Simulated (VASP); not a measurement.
A run of VASP 6.6.1 is set up as follows.

Contents of INCAR:

```
PREC = Accurate
ENCUT = 520
EDIFF = 1E-6
ISMEAR = -1
SIGMA = 0.05
LREAL = False
LASPH = True
NELM = 80
ALGO = Normal
ISIF = 2
LWAVE = False
LCHARG = True
GGA = PE
LELF = True
LVHAR = True
NBANDS = 43
```

File KPOINTS:

```
regular mesh
0
Gamma
  3 3 9
```

POSCAR

```
ZnCl3
1.0
    9.8706465617      0.0000000000      0.0000000000
   -4.9353232809      8.5482306742      0.0000000000
    0.0000000000      0.0000000000      2.9288241377
Zn Cl
2 6
Direct
    0.6666666667      0.3333333333      0.7500000000
    0.3333333333      0.6666666667      0.2500000000
    0.1625209900      0.4434850000      0.7500000000
    0.8374790100      0.5565150000      0.2500000000
    0.4434850000      0.2809640100      0.2500000000
    0.2809640100      0.8374790100      0.7500000000
    0.5565150000      0.7190359900      0.7500000000
    0.7190359900      0.1625209900      0.2500000000
```

Potentials or basis: VASP PAW PBE potentials, release 64 (Zn, Cl).

Launch:

```console
$ cat potpaw_PBE.64/Zn/POTCAR potpaw_PBE.64/Cl/POTCAR > POTCAR
$ mpirun -np 1 vasp_std > vasp.out
```

(1) Predict the band gap on the k mesh.

(2) Predict the pressure.

Results:

(1) zero (bands 33 and 34 overlap by 1.52 eV).

(2) 0.0 GPa.

The PBE single point behind this (8 atoms in its input) needed 2.3 min (wall time) on one MPI rank of AMD EPYC 9R45 (Zen 5). The host was shared, so the time is rough.
